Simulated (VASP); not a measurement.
Input of a VASP 6.6.1 run:

INCAR

```
ALGO     = Normal         # electronic algorithm
EDIFF    = 1E-6           # SCF threshold, eV
ENCUT    = 520            # plane-wave cutoff, eV
GGA      = PE             # functional
ISIF     = 2              # what is computed and relaxed
ISMEAR   = -1             # smearing method
LASPH    = True           # aspherical terms in the spheres
LCHARG   = True           # write CHGCAR
LELF     = True           # ELF
LREAL    = Auto         
LVHAR    = True         
LWAVE    = False          # write WAVECAR
NBANDS   = 156            # bands
NELECT   = 270.0        
NELM     = 100            # most SCF steps
PREC     = Accurate       # precision mode
SIGMA    = 0.01           # smearing width, eV
```

File KPOINTS:

```
k-points
0
Gamma
  1 1 1
```

File POSCAR:

```
NaGa12O18
1.0
    0.0000000000      9.2496621800      0.0000000000
   -1.3977182400      0.0000000000      5.7085775500
    6.2279771500     -1.5416103600      0.0067278600
Ga O Na
12 18 1
Direct
    0.1095869133      0.6323779915      0.6850907045
    0.2254851836      0.3169257128      0.3104985460
    0.3133525937      0.1957365511      0.8330611084
    0.0165995447      0.7571927377      0.1335546166
    0.4439470169      0.6908379813      0.6831012293
    0.5493622772      0.3045765094      0.3206630491
    0.6321213797      0.2087227929      0.8173104255
    0.3601708420      0.7852529532      0.1780090628
    0.7675673621      0.6793443999      0.6838445223
    0.8697320297      0.3346073919      0.3220570350
    0.9764997687      0.1625406850      0.9158773295
    0.6862952382      0.7930448939      0.1790647728
    0.1700959225      0.7161855922      0.0013387437
    0.1725816463      0.2680061685      0.9922921940
    0.2621140284      0.3961598952      0.6308865329
    0.0509222188      0.5799604120      0.3531601342
    0.0345614102      0.0964659912      0.2245005468
    0.2732599394      0.8818887926      0.6879508302
    0.4942224502      0.7317527276      0.0030926791
    0.5022889916      0.2621433389      1.0008264925
    0.5989702050      0.4295313442      0.6431482804
    0.3881363547      0.5676687377      0.3588047764
    0.3827562586      0.0984738899      0.3136454590
    0.6070453340      0.8966741345      0.6794383941
    0.8177025156      0.7333508858      0.0014264518
    0.8173928711      0.2875219273      1.0040013782
    0.9461704264      0.3961221560      0.6379373378
    0.7206633409      0.5769635527      0.3627923525
    0.7160966304      0.1038602859      0.3230601795
    0.9470756000      0.8719638050      0.7251932058
    1.0575428633      1.0453164197      0.5426917513
```

Potentials or basis: VASP PAW PBE potentials, release 64 (Ga_d, O, Na_pv).

Command:

```sh
$ cat potpaw_PBE.64/Ga_d/POTCAR potpaw_PBE.64/O/POTCAR potpaw_PBE.64/Na_pv/POTCAR > POTCAR
$ mpirun -np 1 vasp_gam > vasp.out
```

Question: Estimate the largest force.

Answer: 0.143 eV/Å.

Forces in eV/Å, atoms in the order of the input:
```
Ga   0.014 -0.023  0.056
Ga   0.006  0.002  0.001
Ga   0.007  0.017  0.015
Ga   0.107 -0.004 -0.092
Ga   0.011  0.004 -0.001
Ga  -0.023  0.003  0.008
Ga  -0.016  0.024 -0.021
Ga  -0.003 -0.002  0.006
Ga   0.019  0.055 -0.048
Ga  -0.005 -0.027 -0.018
Ga   0.076 -0.016 -0.071
Ga  -0.016  0.009  0.007
O   -0.006 -0.004  0.032
O   -0.019  0.013  0.028
O   -0.001 -0.021 -0.008
O   -0.012  0.023 -0.015
O   -0.033 -0.003 -0.026
O   -0.022 -0.019  0.010
O   -0.023 -0.003 -0.017
O   -0.004  0.003  0.001
O    0.010 -0.013 -0.011
O   -0.015  0.002  0.008
O    0.010  0.006 -0.027
O    0.002  0.032  0.010
O   -0.004  0.020  0.026
O   -0.001 -0.014  0.030
O    0.027 -0.074  0.027
O   -0.037 -0.029 -0.003
O    0.006 -0.003 -0.029
O   -0.085  0.015 -0.013
Na   0.029  0.026  0.138
```

Caveat: the k points lie up to 1.10 Å⁻¹ apart; the cell carries a net charge on a neutralising background, which shifts energy and pressure.

Run time: the PBE single point behind this (31 atoms in its input) took 2.3 min (wall time) on one MPI rank of AMD EPYC 7R13 (Zen 3). The host was shared with other jobs, which can slow a run.
